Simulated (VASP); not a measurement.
A run of VASP 6.6.1 is set up as follows.

INCAR

```
SYSTEM = Ta
PREC     = Accurate       ! precision mode
ENCUT    = 500            ! plane-wave cutoff, eV
EDIFF    = 1E-6           ! SCF threshold, eV
ISMEAR   = 0              ! smearing method
SIGMA    = 0.05           ! smearing width, eV
LREAL    = .False.        ! projectors in reciprocal space
LASPH    = .True.         ! aspherical terms in the spheres
NELM     = 120            ! most SCF steps
ALGO     = Normal         ! electronic algorithm
ISIF     = 2              ! what is computed and relaxed
LWAVE    = .False.        ! write WAVECAR
LCHARG   = .True.         ! write CHGCAR
GGA      = PE             ! functional
LELF     = .True.         ! ELF
LVHAR    = .True.       
NBANDS   = 12             ! bands
GGA_COMPAT= .False.
```

The input KPOINTS:

```
Automatic mesh
0
Gamma
  14 14 14
  0 0 0
```

File POSCAR:

```
Ta
1.0
   -1.6594539134      1.6594539134      1.6594539134
    1.6594539134     -1.6594539134      1.6594539134
    1.6594539134      1.6594539134     -1.6594539134
Ta
1
Direct
    0.0000000000      0.0000000000      0.0000000000
```

Potentials or basis: VASP PAW PBE potentials, release 64 (Ta_pv).

The run is started by

```console
$ cat potpaw_PBE.64/Ta_pv/POTCAR > POTCAR
$ mpirun -np 1 vasp_std > vasp.out
```

Predict the band gap on the k mesh.

zero (an odd number of electrons rules out a gap without spin polarisation).

Estimate the pressure.

0.1 GPa.

Caveat: spin-orbit coupling is left out, which moves the levels of the heavy elements.

The PBE single point behind this took 12 s on one MPI rank of Intel Xeon (Emerald Rapids). The host was shared with other jobs, which can slow a run.
